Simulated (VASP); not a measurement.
# ZrO2 (Fm-3m) in VASP: single point with LDA

Aim: the single point of ZrO2 with LDA.

Everything below comes from runs of VASP 6.6.1. Logs are shortened: lines on timing, memory, paths and dates and some standing lists are left out, and cuts for length are marked.

## Step 1: The cell of the first run

Symmetry: Fm-3m, No. 225, cubic system. The conventional cell has a = 5.026 Å, b = 5.026 Å, c = 5.026 Å, α = 90.00°, β = 90.00°, γ = 90.00°. Zr (site symmetry m-3m) has 8 O at 2.18 Å within 2.9 Å. O (site symmetry -43m) has 4 Zr at 2.18 Å and 6 O at 2.51 Å within 2.9 Å.

## Step 2: Single point, LDA

Contents of INCAR:

```
SYSTEM = ZrO2
  ALGO = Normal
  EDIFF = 1E-6
  ENCUT = 600
  GGA = CA
  GGA_COMPAT = .False.
  ISIF = 2
  ISMEAR = 0
  LASPH = .True.
  LCHARG = .False.
  LREAL = .False.
  LWAVE = .False.
  NBANDS = 19
  NELM = 120
  PREC = Accurate
  SIGMA = 0.02
```

Contents of KPOINTS:

```
k-points
0
Gamma
  8 8 8
  0 0 0
```

Contents of POSCAR:

```
ZrO2
1.0
    0.0000000000      2.5132362046      2.5132362046
    2.5132362046      0.0000000000      2.5132362046
    2.5132362046      2.5132362046      0.0000000000
Zr O
1 2
Direct
    0.0000000000      0.0000000000      0.0000000000
    0.2500000000      0.2500000000      0.2500000000
    0.7500000000      0.7500000000      0.7500000000
```

Potentials or basis: VASP PAW LDA potentials, release 64 (Zr_sv, O).

Started as:

```console
> cat potpaw_LDA.64/Zr_sv/POTCAR potpaw_LDA.64/O/POTCAR > POTCAR
> mpirun -np 1 vasp_std > vasp.out
```

OUTCAR:

```text
SYSTEM = ZrO2
   EDIFF = 1E-6
   ENCUT = 600
   GGA = CA
   ISIF = 2
   ISMEAR = 0
   LASPH = .True.
   LREAL = .False.
   NELM = 120
   PREC = Accurate

 ion  position               nearest neighbor table
   1  0.000  0.000  0.000-   3 2.18   3 2.18   3 2.18   2 2.18   3 2.18   2 2.18   2 2.18   2 2.18

   2  0.250  0.250  0.250-   1 2.18   1 2.18   1 2.18   1 2.18
   3  0.750  0.750  0.750-   1 2.18   1 2.18   1 2.18   1 2.18

  LATTYP: Found a face centered cubic cell.
 ALAT       =     5.0264724092

  Lattice vectors:

 A1 = (   0.0000000000,   2.5132362046,   2.5132362046)
 A2 = (   2.5132362046,   0.0000000000,   2.5132362046)
 A3 = (   2.5132362046,   2.5132362046,   0.0000000000)

Analysis of symmetry for initial positions (statically):
=====================================================================
 Subroutine PRICEL returns:
 Original cell was already a primitive cell.

 Routine SETGRP: Setting up the symmetry group for a
 face centered cubic supercell.

 Subroutine GETGRP returns: Found 48 space group operations
 (whereof 48 operations were pure point group operations)
 out of a pool of 48 trial point group operations.

The static configuration has the point symmetry O_h .

Analysis of symmetry for dynamics (positions and initial velocities):
=====================================================================
 Subroutine PRICEL returns:
 Original cell was already a primitive cell.

 Routine SETGRP: Setting up the symmetry group for a
 face centered cubic supercell.

 Subroutine GETGRP returns: Found 48 space group operations
 (whereof 48 operations were pure point group operations)
 out of a pool of 48 trial point group operations.

The dynamic configuration has the point symmetry O_h .

 Subroutine INISYM returns: Found 48 space group operations
 (whereof 48 operations are pure point group operations),
 and found     1 'primitive' translations

----------------------------------------------------------------------------------------

                                     Primitive cell

  volume of cell :      31.7490

  direct lattice vectors                    reciprocal lattice vectors
     0.000000000  2.513236205  2.513236205    -0.198946680  0.198946680  0.198946680
     2.513236205  0.000000000  2.513236205     0.198946680 -0.198946680  0.198946680
     2.513236205  2.513236205  0.000000000     0.198946680  0.198946680 -0.198946680

  length of vectors
     3.554252726  3.554252726  3.554252726     0.344585758  0.344585758  0.344585758

  position of ions in fractional coordinates (direct lattice)
     0.000000000  0.000000000  0.000000000
     0.250000000  0.250000000  0.250000000
     0.750000000  0.750000000  0.750000000

  ion indices of the primitive-cell ions
   primitive index   ion index
                 1           1
                 2           2
                 3           3

----------------------------------------------------------------------------------------

 KPOINTS: k-points

Automatic generation of k-mesh.
 Grid dimensions read from file:
 generate k-points for:    8    8    8

 Generating k-lattice:

  Cartesian coordinates                     Fractional coordinates (reciprocal lattice)
    -0.024868335  0.024868335  0.024868335     0.125000000  0.000000000  0.000000000
     0.024868335 -0.024868335  0.024868335     0.000000000  0.125000000  0.000000000
     0.024868335  0.024868335 -0.024868335     0.000000000  0.000000000  0.125000000

  Length of vectors
     0.043073220  0.043073220  0.043073220

  Shift w.r.t. Gamma in fractional coordinates (k-lattice)
     0.000000000  0.000000000  0.000000000

 Subroutine IBZKPT returns following result:
 ===========================================

 Found     29 irreducible k-points:

 Following reciprocal coordinates:
            Coordinates               Weight
  0.000000  0.000000  0.000000      1.000000
  0.125000  0.000000  0.000000      8.000000
  0.250000  0.000000  0.000000      8.000000
  0.375000  0.000000  0.000000      8.000000
  0.500000  0.000000  0.000000      4.000000
  0.125000  0.125000  0.000000      6.000000
[... 16 lines left out ...]
  0.500000  0.250000  0.125000     48.000000
 -0.375000  0.250000  0.125000     24.000000
 [... further k-points ...]
   k-points           NKPTS =     29   k-points in BZ     NKDIM =     29   number of bands    NBANDS=     19
   number of dos      NEDOS =    301   number of ions     NIONS =      3
   total plane-waves  NPLWV =  21952
   dimension x,y,z NGX =    28 NGY =   28 NGZ =   28
   dimension x,y,z NGXF=    56 NGYF=   56 NGZF=   56
   ions per type =               1   2
   NGX,Y,Z   is equivalent  to a cutoff of  13.10, 13.10, 13.10 a.u.
   NGXF,Y,Z  is equivalent  to a cutoff of  26.19, 26.19, 26.19 a.u.
 SYSTEM =  ZrO2
   PREC   = accura    normal or accurate (medium, high low for compatibility)
   ISTART =      0    job   : 0-new  1-cont  2-samecut
   ICHARG =      2    charge: 1-file 2-atom 10-const
   ISPIN  =      1    spin polarized calculation?
   LNONCOLLINEAR =      F non collinear calculations
   LSORBIT =      F    spin-orbit coupling
   LASPH  =      T    aspherical Exc in radial PAW
   ENCUT  =  600.0 eV  44.10 Ry    6.64 a.u.   7.10  7.10  7.10*2*pi/ulx,y,z
   NELM   =    120;   NELMIN=  2; NELMDL= -5     # of ELM steps
   EDIFF  = 0.1E-05   stopping-criterion for ELM
   LREAL  =      F    real-space projection
   EDIFFG = 0.1E-04   stopping-criterion for IOM
   NSW    =      0    number of steps for IOM
   IBRION =     -1    ionic relax: 0-MD 1-quasi-New 2-CG
   NFREE  =      0    steps in history (QN), initial steepest desc. (CG)
   ISIF   =      2    stress and relaxation
   ISYM   =      2    0-nonsym 1-usesym 2-fastsym
   POTIM  = 0.5000    time-step for ionic-motion
   TEBEG  =    0.0;   TEEND  =   0.0 temperature during run
   PSTRESS=    0.0 pullay stress
   NELECT =      24.0000    total number of electrons
   NUPDOWN=      -1.0000    fix difference up-down
   EMIN   =  10.00;   EMAX   =-10.00  energy-range for DOS
   EFERMI =   0.00;   METHOD = LEGACY
   ISMEAR =     0;   SIGMA  =   0.02  broadening in eV -4-tet -1-fermi 0-gaus
   EFERMI_NEDOS =   21; number of points for ismear=-14 and -15
   IALGO  =     38    algorithm
   IMIX   =      4    mixing-type and parameters
     AMIX     =   0.40;   BMIX     =  1.00
     AMIX_MAG =   1.60;   BMIX_MAG =  1.00
  volume/ion in A,a.u.               =      10.58        71.42
  Fermi-wavevector in a.u.,A,eV,Ry     =   1.491312  2.818172 30.259526  2.224012
  Thomas-Fermi vector in A             =   2.603983
   LORBIT       =      0    0 simple, 1 ext, 2 COOP (PROOUT), +10 PAW based schemes
   GGA     = CA    functional components
   LHFCALC =     F    Hartree Fock is set to
   AEXX    =    0.0000 exact exchange contribution
   IVDW    =     0    specifies the selected vdW correction
   LEPSILON=     F    determine dielectric tensor
   LRPA    =     F    only Hartree local field effects (RPA)
 non-spin polarized calculation
 Gauss-broadening in eV      SIGMA  =   0.02
  energy-cutoff  :      600.00
  volume of cell :       31.75
 maximum number of plane-waves:      1068
   NGX = 15   NGY = 15   NGZ = 15

 number of electron      23.9999996 magnetization

 Free energy of the ion-electron system (eV)
  ---------------------------------------------------
  ext. energy  EPLUGINS =         0.00000000
  ---------------------------------------------------
  free energy    TOTEN  =       -31.37224165 eV

  energy without entropy =      -31.37224165  energy(sigma->0) =      -31.37224165

 E-fermi :   7.6305     XC(G=0): -12.4753

 val. band max:        7.3772050998   @ k =   0.5000   0.5000   0.0000
 cond. band min:      10.7074230522   @ k =   0.0000   0.0000   0.0000
 fundamental gap:      3.3302179523
 Fermi energy:         7.6304629047

 k-point     1 :       0.0000    0.0000    0.0000
  band No.  band energies     occupation
      1     -40.1865      2.00000
      2     -18.1775      2.00000
      3     -18.1775      2.00000
      4     -18.1775      2.00000
      5     -10.7304      2.00000
      6      -7.9181      2.00000
[... 11 lines left out ...]
     18      17.2320      0.00000
     19      21.7533      0.00000

 k-point     2 :       0.1250    0.0000    0.0000
  band No.  band energies     occupation
      1     -40.1777      2.00000
      2     -18.3154      2.00000
      3     -18.1901      2.00000
      4     -18.1901      2.00000
      5     -10.4811      2.00000
      6      -8.0988      2.00000
[... 11 lines left out ...]
     18      16.9791      0.00000
     19      21.4862      0.00000

 k-point     3 :       0.2500    0.0000    0.0000
  band No.  band energies     occupation
      1     -40.1566      2.00000
      2     -18.6219      2.00000
      3     -18.2205      2.00000
      4     -18.2205      2.00000
      5      -9.9600      2.00000
      6      -8.4031      2.00000
[... 11 lines left out ...]
     18      16.7094      0.00000
     19      20.8846      0.00000

 k-point     4 :       0.3750    0.0000    0.0000
  band No.  band energies     occupation
      1     -40.1354      2.00000
      2     -18.8988      2.00000
      3     -18.2505      2.00000
      4     -18.2505      2.00000
      5      -9.7036      2.00000
      6      -8.3750      2.00000
[... 11 lines left out ...]
     18      16.7802      0.00000
     19      21.1102      0.00000

 k-point     5 :       0.5000    0.0000    0.0000
  band No.  band energies     occupation
      1     -40.1265      2.00000
      2     -19.0065      2.00000
      3     -18.2628      2.00000
      4     -18.2628      2.00000
      5      -9.7096      2.00000
      6      -8.2311      2.00000
[... 11 lines left out ...]
     18      16.2471      0.00000
     19      21.7277      0.00000
[... 334 lines left out ...]
      2     -19.0681      2.00000
      3     -18.3911      2.00000
      4     -18.3911      2.00000
      5      -9.2932      2.00000
      6      -8.3020      2.00000
[... 11 lines left out ...]
     18      21.1073      0.00000
     19      21.1817      0.00000

 k-point    22 :       0.3750    0.2500    0.1250
  band No.  band energies     occupation
      1     -40.1408      2.00000
      2     -18.7159      2.00000
      3     -18.3564      2.00000
      4     -18.2605      2.00000
      5      -9.4631      2.00000
      6      -8.6939      2.00000
[... 11 lines left out ...]
     18      17.3144      0.00000
     19      21.7697      0.00000

 k-point    23 :       0.5000    0.2500    0.1250
  band No.  band energies     occupation
      1     -40.1237      2.00000
      2     -18.8464      2.00000
      3     -18.4680      2.00000
      4     -18.2950      2.00000
      5      -9.2093      2.00000
      6      -8.6713      2.00000
[... 11 lines left out ...]
     18      18.0072      0.00000
     19      22.0006      0.00000

 k-point    24 :      -0.3750    0.2500    0.1250
  band No.  band energies     occupation
      1     -40.1166      2.00000
      2     -18.8952      2.00000
      3     -18.5144      2.00000
      4     -18.3119      2.00000
      5      -9.2407      2.00000
      6      -8.5092      2.00000
[... 11 lines left out ...]
     18      18.0253      0.00000
     19      22.2988      0.00000

 [... further k-points ...]
[... 5 lines left out ...]
  --------------------------------------------------------------------------------------
  -------------------------------------------------------------------------------------
  Total        0.1092791      0.1092791      0.1092791      0.0000000      0.0000000     -0.0000000
  in kB        5.5146465      5.5146465      5.5146465      0.0000000      0.0000000     -0.0000000
  external PRESSURE =       5.5146465 kB  Pullay stress =       0.0000000 kB

 VOLUME and BASIS-vectors are now :
 -----------------------------------------------------------------------------
  energy-cutoff  :      600.00
  volume of cell :       31.75
      direct lattice vectors                 reciprocal lattice vectors
     0.000000000  2.513236205  2.513236205    -0.198946680  0.198946680  0.198946680
     2.513236205  0.000000000  2.513236205     0.198946680 -0.198946680  0.198946680
     2.513236205  2.513236205  0.000000000     0.198946680  0.198946680 -0.198946680

 POSITION                                       TOTAL-FORCE (eV/Angst)
 -----------------------------------------------------------------------------------
      0.00000      0.00000      0.00000         0.000000      0.000000      0.000000
      1.25662      1.25662      1.25662         0.000000      0.000000      0.000000
      3.76985      3.76985      3.76985        -0.000000     -0.000000     -0.000000
 -----------------------------------------------------------------------------------
    total drift:                                0.000000      0.000000      0.000000

  FREE ENERGIE OF THE ION-ELECTRON SYSTEM (eV)
  ---------------------------------------------------
  free  energy   TOTEN  =       -31.3722416469 eV

  energy  without entropy=      -31.3722416469  energy(sigma->0) =      -31.37224165
```

Run time: 11 s. Hardware: 1 thread of Intel Xeon Platinum 8488C (Sapphire Rapids), shared host; peak memory 0.15 GiB.

Results:

* Free energy: -31.3722 eV
* Pressure: 0.6 GPa
* Band gap on the k mesh: 3.33 eV (least direct gap 3.79 eV)

Levels at points of the mesh, in eV from the valence-band top:
| k point | band 8 | band 9 | band 10 | band 11 | band 12 | band 13 | band 14 | band 15 | band 16 | band 17 |
| --- | --- | --- | --- | --- | --- | --- | --- | --- | --- | --- |
| (0.00, 0.00, 0.00) | -5.51 | -5.51 | -0.56 | -0.56 | -0.56 | 3.33 | 3.33 | 6.67 | 9.85 | 9.85 |
| (0.50, 0.00, 0.00) | -4.46 | -2.64 | -2.53 | -1.69 | -1.69 | 4.04 | 4.04 | 6.47 | 8.87 | 8.87 |
| (0.50, 0.50, 0.00) | -3.24 | -3.24 | -1.58 | -1.58 | 0.00 | 3.79 | 4.85 | 6.21 | 7.61 | 7.61 |
